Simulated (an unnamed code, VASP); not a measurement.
ZrTiS4 in VASP and in the unnamed code

```
Zr Ti S
1.0
     3.57054    0.00000    0.00000
    -1.78527    3.09218    0.00000
     0.00000    0.00000   12.29576
Zr Ti S
1 1 4
Direct
  0.00000 0.00000 0.50000
  0.00000 0.00000 0.00000
  0.66667 0.33333 0.88976
  0.66667 0.33333 0.37664
  0.33333 0.66667 0.62336
  0.33333 0.66667 0.11024
```

Alike in both runs: task single point; functional LDA; k mesh 6 × 6 × 2; no spin polarisation.

|  | VASP | unnamed code |
| --- | --- | --- |
| version | VASP 6.6.1 | unnamed code |
| potentials or method | VASP PAW LDA potentials, release 64 (Zr_sv, Ti_sv, S), cutoff 500 eV | plane waves, PAW |
| occupations | gaussian, width 0.01 eV | fixed |
| valence electrons in the cell | 48 | 48 |

|  | VASP | unnamed code | unnamed code less VASP |
| --- | --- | --- | --- |
| gap on the k mesh at the Fermi level (eV) | 0.33 | 0.33 | +0.007 |

LDA's correlation is that of Perdew and Zunger in VASP and of Perdew and Wang (1992) in the unnamed code.
